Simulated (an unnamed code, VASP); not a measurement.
## Ni2Pt in VASP and in the unnamed code

```
Ni Pt
1.0
     2.66534    0.00000    0.00000
    -1.33267    2.30825    0.00000
     0.00000    0.00000    6.26161
Ni Pt
2 1
Direct
  0.66667 0.33333 0.84738
  0.33333 0.66667 0.15262
  0.00000 0.00000 0.50000
```

Alike in both runs: functional PBE; k mesh 18 × 18 × 8; occupations gaussian, width 0.1 eV; collinear spin.

The unnamed code relaxed the structure, and its values are those at the end. VASP's run is a single point on that final structure, the one shown.

|  | VASP | unnamed code |
| --- | --- | --- |
| version | VASP 6.6.1 | unnamed code |
| potentials or method | VASP PAW PBE potentials, release 64 (Ni, Pt) | scalar-relativistic, plane waves, PAW |
| plane-wave cutoff (eV) | 520 | 420 |
| valence electrons in the cell | 30 | 54 |

|  | VASP | unnamed code | unnamed code less VASP |
| --- | --- | --- | --- |
| gap on the k mesh at the Fermi level (eV) | none | none | - |
| pressure (GPa) | -0.2 | 0.0 | +0.22 |
| rms of the force components (eV/Å) | 0.003 | 0.001 | -0.0028 |
| net moment per atom (μB) | 0.55 | 0.56 | +0.013 |
| size of the moment on the site where the two differ most (μB) | 0.75 | 0.79 | +0.041 |

Site moments also hang on the region over which each program counts them. A gap of «none» marks a metal or a gap that the smearing closes. With one functional, cell and mesh, what is left measures potentials, basis and numerics. VASP's potentials hold 30 valence electrons a cell and the unnamed code's 54, so a difference there can come from the potentials and not from the codes.

Spin-orbit coupling is off throughout.

Run times:

- unnamed code: 79 s of wall time on 1 thread of an AMD EPYC 9R45 (Zen 5), started by `dft run input.yaml --threads 1 --pin off --max-ram 2560MiB --backend cpu --events-out ev --progress --plain --runs-dir out`.

Each time is that of a single run on a host shared with other jobs, which can slow it. The unnamed code's time covers its whole relaxation, of 5 steps. The unnamed code was a development build.
